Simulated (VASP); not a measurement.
# WSeS (v_r1.b) in VASP: single point with PBEsol+D3(BJ)

Aim: the single point of WSeS (v_r1.b) with PBEsol+D3(BJ).

Everything below comes from runs of VASP 6.6.1. Logs are shortened: lines on timing, memory, paths and dates and some standing lists are left out, and cuts for length are marked.

### Step 1. The cell of the first run

The cell holds a slab with vacuum, 3 atoms: a = 3.153 Å, b = 3.153 Å, c = 24.540 Å, α = 90.00°, β = 90.00°, γ = 120.00°.

### Step 2. Single point, PBEsol+D3(BJ)

The input, INCAR:

```
SYSTEM = WSeS
PREC     = Accurate       ! precision mode
ENCUT    = 400            ! plane-wave cutoff, eV
EDIFF    = 1E-6           ! SCF threshold, eV
ISMEAR   = 0              ! smearing method
SIGMA    = 0.04           ! smearing width, eV
LREAL    = .False.        ! projectors in reciprocal space
LASPH    = .True.         ! aspherical terms in the spheres
NELM     = 120            ! most SCF steps
ALGO     = Normal         ! electronic algorithm
ISIF     = 2              ! what is computed and relaxed
LWAVE    = .False.        ! write WAVECAR
LCHARG   = .False.        ! write CHGCAR
LDIPOL   = .True.       
IDIPOL   = 3            
DIPOL    = 0.5 0.5 0.618
GGA      = PS             ! functional
IVDW     = 12             ! dispersion correction
NBANDS   = 20             ! bands
GGA_COMPAT= .False.      
NELMDL   = -8
```

The input, KPOINTS:

```
regular mesh
0
Gamma
  12 12 1
  0 0 0
```

The input, POSCAR:

```
WSeS
1.0
    3.1525916667      0.0000000000      0.0000000000
   -1.5762958334      2.7302244712      0.0000000000
    0.0000000000      0.0000000000     24.5400000000
S W Se
1 1 1
Direct
    0.3333333333      0.6666666667      0.5530774452
    0.0000000000      0.0000000000      0.6160856754
    0.3333333333      0.6666666667      0.6863227265
```

Potentials or basis: VASP PAW PBE potentials, release 64 (S, W_sv, Se).

Run with:

```sh
cat potpaw_PBE.64/S/POTCAR potpaw_PBE.64/W_sv/POTCAR potpaw_PBE.64/Se/POTCAR > POTCAR
mpirun -np 1 vasp_std > vasp.out
```

OUTCAR:

```text
SYSTEM = WSeS
   PREC = Accurate
   ENCUT = 400
   EDIFF = 1E-6
   ISMEAR = 0
   LREAL = .False.
   LASPH = .True.
   NELM = 120
   ISIF = 2
   GGA = PS
   IVDW = 12
   NELMDL = -8
 IVDW          = 12

 ion  position               nearest neighbor table
   1  0.333  0.667  0.553-   2 2.39   2 2.39   2 2.39
   2  0.000  0.000  0.616-   1 2.39   1 2.39   1 2.39   3 2.51   3 2.51   3 2.51
   3  0.333  0.667  0.686-   2 2.51   2 2.51   2 2.51

  LATTYP: Found a hexagonal cell.
 ALAT       =     3.1525916667
 C/A-ratio  =     7.7840718350

  Lattice vectors:

 A1 = (   3.1525916667,   0.0000000000,   0.0000000000)
 A2 = (  -1.5762958334,   2.7302244712,   0.0000000000)
 A3 = (   0.0000000000,   0.0000000000,  24.5400000000)

Analysis of symmetry for initial positions (statically):
=====================================================================
 Subroutine PRICEL returns:
 Original cell was already a primitive cell.

 Routine SETGRP: Setting up the symmetry group for a
 hexagonal supercell.

 Subroutine GETGRP returns: Found  6 space group operations
 (whereof  6 operations were pure point group operations)
 out of a pool of 24 trial point group operations.

The static configuration has the point symmetry C_3v.

Analysis of symmetry for dynamics (positions and initial velocities):
=====================================================================
 Subroutine PRICEL returns:
 Original cell was already a primitive cell.

 Routine SETGRP: Setting up the symmetry group for a
 hexagonal supercell.

 Subroutine GETGRP returns: Found  6 space group operations
 (whereof  6 operations were pure point group operations)
 out of a pool of 24 trial point group operations.

The dynamic configuration has the point symmetry C_3v.

 Subroutine INISYM returns: Found  6 space group operations
 (whereof  6 operations are pure point group operations),
 and found     1 'primitive' translations

----------------------------------------------------------------------------------------

                                     Primitive cell

  volume of cell :     211.2227

  direct lattice vectors                    reciprocal lattice vectors
     3.152591667  0.000000000  0.000000000     0.317199341  0.183135125  0.000000000
    -1.576295833  2.730224471  0.000000000     0.000000000  0.366270250  0.000000000
     0.000000000  0.000000000 24.540000000     0.000000000  0.000000000  0.040749796

  length of vectors
     3.152591667  3.152591667 24.540000000     0.366270250  0.366270250  0.040749796

  position of ions in fractional coordinates (direct lattice)
     0.333333333  0.666666667  0.553077445
     0.000000000  0.000000000  0.616085675
     0.333333333  0.666666667  0.686322727

  ion indices of the primitive-cell ions
   primitive index   ion index
                 1           1
                 2           2
                 3           3

----------------------------------------------------------------------------------------

 KPOINTS: regular mesh

Automatic generation of k-mesh.
 Grid dimensions read from file:
 generate k-points for:   12   12    1

 Generating k-lattice:

  Cartesian coordinates                     Fractional coordinates (reciprocal lattice)
     0.026433278  0.015261260  0.000000000     0.083333333  0.000000000  0.000000000
     0.000000000  0.030522521  0.000000000     0.000000000  0.083333333  0.000000000
     0.000000000  0.000000000  0.040749796     0.000000000  0.000000000  1.000000000

  Length of vectors
     0.030522521  0.030522521  0.040749796

  Shift w.r.t. Gamma in fractional coordinates (k-lattice)
     0.000000000  0.000000000  0.000000000

 Subroutine IBZKPT returns following result:
 ===========================================

 Found     19 irreducible k-points:

 Following reciprocal coordinates:
            Coordinates               Weight
  0.000000  0.000000  0.000000      1.000000
  0.083333  0.000000  0.000000      6.000000
  0.166667  0.000000  0.000000      6.000000
  0.250000  0.000000  0.000000      6.000000
  0.333333  0.000000  0.000000      6.000000
  0.416667  0.000000  0.000000      6.000000
[... 11 lines left out ...]
  0.333333  0.250000  0.000000     12.000000
  0.333333  0.333333  0.000000      2.000000
   k-points           NKPTS =     19   k-points in BZ     NKDIM =     19   number of bands    NBANDS=     20
   number of dos      NEDOS =    301   number of ions     NIONS =      3
   total plane-waves  NPLWV =  92160
   dimension x,y,z NGX =    24 NGY =   24 NGZ =  160
   dimension x,y,z NGXF=    48 NGYF=   48 NGZF=  320
   ions per type =               1   1   1
   NGX,Y,Z   is equivalent  to a cutoff of  12.66, 12.66, 10.84 a.u.
   NGXF,Y,Z  is equivalent  to a cutoff of  25.31, 25.31, 21.68 a.u.
 SYSTEM =  WSeS
   PREC   = accura    normal or accurate (medium, high low for compatibility)
   ISTART =      0    job   : 0-new  1-cont  2-samecut
   ICHARG =      2    charge: 1-file 2-atom 10-const
   ISPIN  =      1    spin polarized calculation?
   LNONCOLLINEAR =      F non collinear calculations
   LSORBIT =      F    spin-orbit coupling
   LASPH  =      T    aspherical Exc in radial PAW
   ENCUT  =  400.0 eV  29.40 Ry    5.42 a.u.   5.14  5.14 40.02*2*pi/ulx,y,z
   NELM   =    120;   NELMIN=  2; NELMDL= -8     # of ELM steps
   EDIFF  = 0.1E-05   stopping-criterion for ELM
   LREAL  =      F    real-space projection
   EDIFFG = 0.1E-04   stopping-criterion for IOM
   NSW    =      0    number of steps for IOM
   IBRION =     -1    ionic relax: 0-MD 1-quasi-New 2-CG
   NFREE  =      0    steps in history (QN), initial steepest desc. (CG)
   ISIF   =      2    stress and relaxation
   ISYM   =      2    0-nonsym 1-usesym 2-fastsym
   POTIM  = 0.5000    time-step for ionic-motion
   TEBEG  =    0.0;   TEEND  =   0.0 temperature during run
   PSTRESS=    0.0 pullay stress
   NELECT =      26.0000    total number of electrons
   NUPDOWN=      -1.0000    fix difference up-down
   EMIN   =  10.00;   EMAX   =-10.00  energy-range for DOS
   EFERMI =   0.00;   METHOD = LEGACY
   ISMEAR =     0;   SIGMA  =   0.04  broadening in eV -4-tet -1-fermi 0-gaus
   EFERMI_NEDOS =   21; number of points for ismear=-14 and -15
   IALGO  =     38    algorithm
   IMIX   =      4    mixing-type and parameters
     AMIX     =   0.40;   BMIX     =  1.00
     AMIX_MAG =   1.60;   BMIX_MAG =  1.00
  volume/ion in A,a.u.               =      70.41       475.13
  Fermi-wavevector in a.u.,A,eV,Ry     =   0.814365  1.538927  9.023251  0.663190
  Thomas-Fermi vector in A             =   1.924259
   LORBIT       =      0    0 simple, 1 ext, 2 COOP (PROOUT), +10 PAW based schemes
   GGA     = PS    functional components
   LHFCALC =     F    Hartree Fock is set to
   AEXX    =    0.0000 exact exchange contribution
   IVDW    =    12    specifies the selected vdW correction
   LEPSILON=     F    determine dielectric tensor
   LRPA    =     F    only Hartree local field effects (RPA)
 non-spin polarized calculation
 Gauss-broadening in eV      SIGMA  =   0.04
  energy-cutoff  :      400.00
  volume of cell :      211.22
 maximum number of plane-waves:      3862
 NGX is ok and might be reduce to    24
   NGX = 11   NGY = 11   NGZ = 81

 dipolmoment           0.000000      0.000000      0.000017 electrons x Angstroem

 number of electron      25.9999999 magnetization

 dipolmoment           0.000000      0.000000     -0.033042 electrons x Angstroem

 Free energy of the ion-electron system (eV)
  ---------------------------------------------------
  ext. energy  EPLUGINS =         0.00000000
  ---------------------------------------------------
  free energy    TOTEN  =       -24.18169486 eV

  energy without entropy =      -24.18169486  energy(sigma->0) =      -24.18169486

 E-fermi :  -1.9317     XC(G=0):  -3.3075

 val. band max:       -2.2637744389   @ k =   0.3333   0.3333   0.0000
 cond. band min:      -0.5094765251   @ k =   0.1667   0.1667   0.0000
 fundamental gap:      1.7542979138
 Fermi energy:        -1.9316847677

 k-point     1 :       0.0000    0.0000    0.0000
  band No.  band energies     occupation
      1     -76.0801      2.00000
      2     -40.4000      2.00000
      3     -40.1618      2.00000
      4     -40.1618      2.00000
      5     -17.3736      2.00000
      6     -15.7953      2.00000
[... 12 lines left out ...]
     19       3.0633      0.00000
     20       3.1488      0.00000

 k-point     2 :       0.0833    0.0000    0.0000
  band No.  band energies     occupation
      1     -76.0788      2.00000
      2     -40.3953      2.00000
      3     -40.1872      2.00000
      4     -40.1677      2.00000
      5     -17.2516      2.00000
      6     -15.7382      2.00000
[... 12 lines left out ...]
     19       3.2791      0.00000
     20       3.3102      0.00000

 k-point     3 :       0.1667    0.0000    0.0000
  band No.  band energies     occupation
      1     -76.0753      2.00000
      2     -40.3824      2.00000
      3     -40.2562      2.00000
      4     -40.1837      2.00000
      5     -16.9015      2.00000
      6     -15.5754      2.00000
[... 12 lines left out ...]
     19       3.7001      0.00000
     20       3.7550      0.00000

 k-point     4 :       0.2500    0.0000    0.0000
  band No.  band energies     occupation
      1     -76.0704      2.00000
      2     -40.3647      2.00000
      3     -40.3491      2.00000
      4     -40.2055      2.00000
      5     -16.3723      2.00000
      6     -15.3339      2.00000
[... 12 lines left out ...]
     19       4.2967      0.00000
     20       4.4128      0.00000

 k-point     5 :       0.3333    0.0000    0.0000
  band No.  band energies     occupation
      1     -76.0656      2.00000
      2     -40.4407      2.00000
      3     -40.3468      2.00000
      4     -40.2273      2.00000
      5     -15.7565      2.00000
      6     -15.0635      2.00000
[... 12 lines left out ...]
     19       4.6647      0.00000
     20       5.0375      0.00000

 k-point     6 :       0.4167    0.0000    0.0000
  band No.  band energies     occupation
      1     -76.0620      2.00000
      2     -40.5068      2.00000
      3     -40.3337      2.00000
      4     -40.2431      2.00000
      5     -15.2184      2.00000
      6     -14.8384      2.00000
[... 12 lines left out ...]
     19       4.9040      0.00000
     20       5.2086      0.00000

 k-point     7 :       0.5000    0.0000    0.0000
  band No.  band energies     occupation
      1     -76.0607      2.00000
      2     -40.5308      2.00000
      3     -40.3289      2.00000
      4     -40.2489      2.00000
      5     -14.9961      2.00000
      6     -14.7448      2.00000
[... 12 lines left out ...]
     19       5.1397      0.00000
     20       5.3533      0.00000
[... 162 lines left out ...]
 k-point    15 :       0.3333    0.1667    0.0000
  band No.  band energies     occupation
      1     -76.0607      2.00000
      2     -40.4848      2.00000
      3     -40.3289      2.00000
      4     -40.2968      2.00000
      5     -15.0315      2.00000
      6     -14.7335      2.00000
[... 12 lines left out ...]
     19       5.6156      0.00000
     20       6.1978      0.00000

 k-point    16 :       0.4167    0.1667    0.0000
  band No.  band energies     occupation
      1     -76.0596      2.00000
      2     -40.5007      2.00000
      3     -40.3248      2.00000
      4     -40.3069      2.00000
      5     -14.8388      2.00000
      6     -14.6417      2.00000
[... 12 lines left out ...]
     19       6.1242      0.00000
     20       6.6728      0.00000

 k-point    17 :       0.2500    0.2500    0.0000
  band No.  band energies     occupation
      1     -76.0607      2.00000
      2     -40.4629      2.00000
      3     -40.3290      2.00000
      4     -40.3194      2.00000
      5     -15.0432      2.00000
      6     -14.7295      2.00000
[... 12 lines left out ...]
     19       5.6557      0.00000
     20       5.9755      0.00000

 k-point    18 :       0.3333    0.2500    0.0000
  band No.  band energies     occupation
      1     -76.0589      2.00000
      2     -40.4672      2.00000
      3     -40.3566      2.00000
      4     -40.3224      2.00000
      5     -14.7488      2.00000
      6     -14.5778      2.00000
[... 12 lines left out ...]
     19       5.3965      0.00000
     20       6.6619      0.00000

 k-point    19 :       0.3333    0.3333    0.0000
  band No.  band energies     occupation
      1     -76.0583      2.00000
      2     -40.4373      2.00000
      3     -40.4020      2.00000
      4     -40.3200      2.00000
      5     -14.6494      2.00000
      6     -14.5088      2.00000
[... 12 lines left out ...]
     19       4.8144      0.00000
     20       6.9296      0.00000

------------------------ aborting loop because EDIFF is reached ----------------------------------------

 vacuum level on the upper side and lower side of the slab       (xc-potential included)        -0.350         0.329

 Edisp (eV)   -0.83178

 E8    (eV) :    -0.5710

  FORCE on cell =-STRESS in cart. coord.  units (eV):
  Direction    XX          YY          ZZ          XY          YZ          ZX
  --------------------------------------------------------------------------------------
  -------------------------------------------------------------------------------------
  Total       1.03026     1.03026     0.29474    -0.00000     0.00000    -0.00000
  in kB       7.81476     7.81476     2.23565    -0.00000     0.00000    -0.00000
  external pressure =        5.96 kB  Pullay stress =        0.00 kB

 VOLUME and BASIS-vectors are now :
 -----------------------------------------------------------------------------
  energy-cutoff  :      400.00
  volume of cell :      211.22
      direct lattice vectors                 reciprocal lattice vectors
     3.152591667  0.000000000  0.000000000     0.317199341  0.183135125  0.000000000
    -1.576295833  2.730224471  0.000000000     0.000000000  0.366270250  0.000000000
     0.000000000  0.000000000 24.540000000     0.000000000  0.000000000  0.040749796

 POSITION                                       TOTAL-FORCE (eV/Angst)
 -----------------------------------------------------------------------------------
     -0.00000      1.82015     13.57252         0.000000     -0.000000     -0.115237
      0.00000      0.00000     15.11874        -0.000000      0.000000      0.030158
     -0.00000      1.82015     16.84236         0.000000     -0.000000      0.085078
 -----------------------------------------------------------------------------------
    total drift:                                0.000000      0.000000     -0.000250

  FREE ENERGIE OF THE ION-ELECTRON SYSTEM (eV)
  ---------------------------------------------------
  free  energy   TOTEN  =       -25.0134758818 eV

  energy  without entropy=      -25.0134758818  energy(sigma->0) =      -25.01347588

 vacuum level on the upper side and lower side of the slab         2.711         3.417
```

It took 2.2 min on 1 thread of Intel Xeon 8259CL, shared host; peak memory 0.33 GiB.

Results:

| Item | Value |
| --- | --- |
| Free energy | -25.0135 eV |
| Largest force | 0.115 eV/Å |
| Band gap on the k mesh | 1.75 eV, indirect (least direct gap 2.07 eV) |
| Dispersion energy per atom | -0.277 eV |

Forces in eV/Å, atoms in the order of the input:
```
S    0.000  0.000 -0.115
W    0.000  0.000  0.030
Se   0.000  0.000  0.085
```

Caveat: the PAW data sets were made with another functional, which shifts forces and pressure a little; spin-orbit coupling is left out, which moves the levels of the heavy elements.
